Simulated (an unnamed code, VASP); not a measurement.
## MgO in VASP and in the unnamed code

INCAR

```
SYSTEM = MgO
ALGO = Normal
EDIFF = 1E-6
ENCUT = 600
GGA_COMPAT = .FALSE.
ISIF = 2
ISMEAR = 0
LASPH = .TRUE.
LCHARG = .TRUE.
LELF = .TRUE.
LREAL = .FALSE.
LVHAR = .TRUE.
LWAVE = .FALSE.
NBANDS = 11
NELM = 120
PREC = Accurate
SIGMA = 0.01
```

The input KPOINTS:

```
k-points
0
G
  8 8 8
  0 0 0
```

File POSCAR:

```
MgO
1.0
    0.0000000000      2.0803270553      2.0803270553
    2.0803270553      0.0000000000      2.0803270553
    2.0803270553      2.0803270553      0.0000000000
Mg O
1 1
Direct
    0.0000000000      0.0000000000      0.0000000000
    0.5000000000      0.5000000000      0.5000000000
```

Input for the unnamed code:

```yaml
crystal:
  lattice:
    - [0.0, 2.0803270553, 2.0803270553]
    - [2.0803270553, 0.0, 2.0803270553]
    - [2.0803270553, 2.0803270553, 0.0]
  atoms:
    - { symbol: Mg, position: [0.0, 0.0, 0.0] }
    - { symbol: O, position: [0.5, 0.5, 0.5] }
basis:
  ecutwfc: 420
kpoints:
  mp_grid: { grid: [8, 8, 8] }
  band_path:
    path:
      - [0.0, 0.0, 0.0]
      - [0.0, 0.0, 0.0]
      - [0.0, 0.0, 0.0]
      - [0.0, 0.0, 0.0]
      - [0.0, 0.0, 0.0]
      - [0.0, 0.0, 0.0]
      - [0.0, 0.0, 0.0]
      - [0.0, 0.0, 0.0]
      - [0.0, 0.0, 0.0]
      - [0.0, 0.0, 0.0]
      - [0.0, 0.0, 0.0]
      - [0.0, 0.0, 0.0]
      - [0.0, 0.0, 0.0]
      - [0.0, 0.0, 0.0]
      - [0.0, 0.0, 0.0]
      - [0.0, 0.0, 0.0]
      - [0.0, 0.0, 0.0]
      - [0.0, 0.0, 0.0]
      - [0.0, 0.0, 0.0]
      - [0.0, 0.0, 0.0]
      - [0.0, 0.0, 0.0]
      - [0.0, 0.0, 0.0]
      - [0.0, 0.0, 0.0]
      - [0.0, 0.0, 0.0]
      - [0.0, 0.0, 0.0]
      - [0.0, 0.0, 0.0]
      - [0.3, 0.3, 0.0]
      - [0.3166666667, 0.3166666667, 0.0]
      - [0.3333333333, 0.3333333333, 0.0]
      - [0.35, 0.35, 0.0]
      - [0.3666666667, 0.3666666667, 0.0]
      - [0.3833333333, 0.3833333333, 0.0]
      - [0.4, 0.4, 0.0]
      - [0.4166666667, 0.4166666667, 0.0]
      - [0.4333333333, 0.4333333333, 0.0]
      - [0.45, 0.45, 0.0]
      - [0.4666666667, 0.4666666667, 0.0]
      - [0.4833333333, 0.4833333333, 0.0]
      - [0.5, 0.5, 0.0]
      - [0.5, 0.5, 0.5]
      - [0.5, 0.5, 0.5]
      - [0.5, 0.5, 0.5]
      - [0.5, 0.5, 0.5]
      - [0.5, 0.5, 0.5]
      - [0.5, 0.5, 0.5]
      - [0.5, 0.5, 0.5]
      - [0.5, 0.5, 0.5]
      - [0.5, 0.5, 0.5]
      - [0.5, 0.5, 0.5]
      - [0.5, 0.5, 0.5]
      - [0.5, 0.5, 0.5]
      - [0.5, 0.5, 0.5]
      - [0.5, 0.5, 0.5]
      - [0.5, 0.5, 0.5]
      - [0.5, 0.5, 0.5]
      - [0.5, 0.5, 0.5]
      - [0.5, 0.5, 0.5]
      - [0.5, 0.5, 0.5]
      - [0.5, 0.5, 0.5]
      - [0.5, 0.5, 0.5]
      - [0.5, 0.5, 0.5]
      - [0.5, 0.5, 0.5]
      - [0.5, 0.5, 0.5]
      - [0.5, 0.5, 0.5]
      - [0.5, 0.5, 0.5]
    npoints: 1
hamiltonian:
  xc: lda
  pseudopotentials: { kind: paw, paw: { folder: soft_1 } }
scf:
  occupations: { method: fixed }
  n_extra_bands: 5
output:
  eigenvalues: true
```

Alike in both runs: task single point; functional LDA; k mesh 8 × 8 × 8; no spin polarisation.

|  | VASP | unnamed code |
| --- | --- | --- |
| version | VASP 6.6.1 | unnamed code |
| potentials or method | VASP PAW LDA potentials, release 64 (Mg, O), cutoff 600 eV | scalar-relativistic, plane waves, PAW |
| occupations | gaussian, width 0.01 eV | fixed |
| valence electrons in the cell | 8 | 16 |

```tsv
	VASP	unnamed code	unnamed code less VASP
gap on the k mesh at the Fermi level (eV)	5.03	5.03	+0.003
least direct gap on the mesh (eV)	5.03	5.03	+0.003
```

LDA's correlation is that of Perdew and Zunger in VASP and of Perdew and Wang (1992) in the unnamed code. VASP's potentials hold 8 valence electrons a cell and the unnamed code's 16, so a difference there can come from the potentials and not from the codes.

Cost of the runs:

- unnamed code: 0.59 s of wall time on 4 threads of an Intel Xeon Platinum 8375C (Ice Lake), started by `dft run input.yaml --threads 4 --pin off --max-ram 10240MiB --backend cpu --events-out ev --progress --plain --runs-dir out`.

Each run was timed once on a shared host, so it is rough. A time includes anything else that the run computed. The unnamed code was a development build.
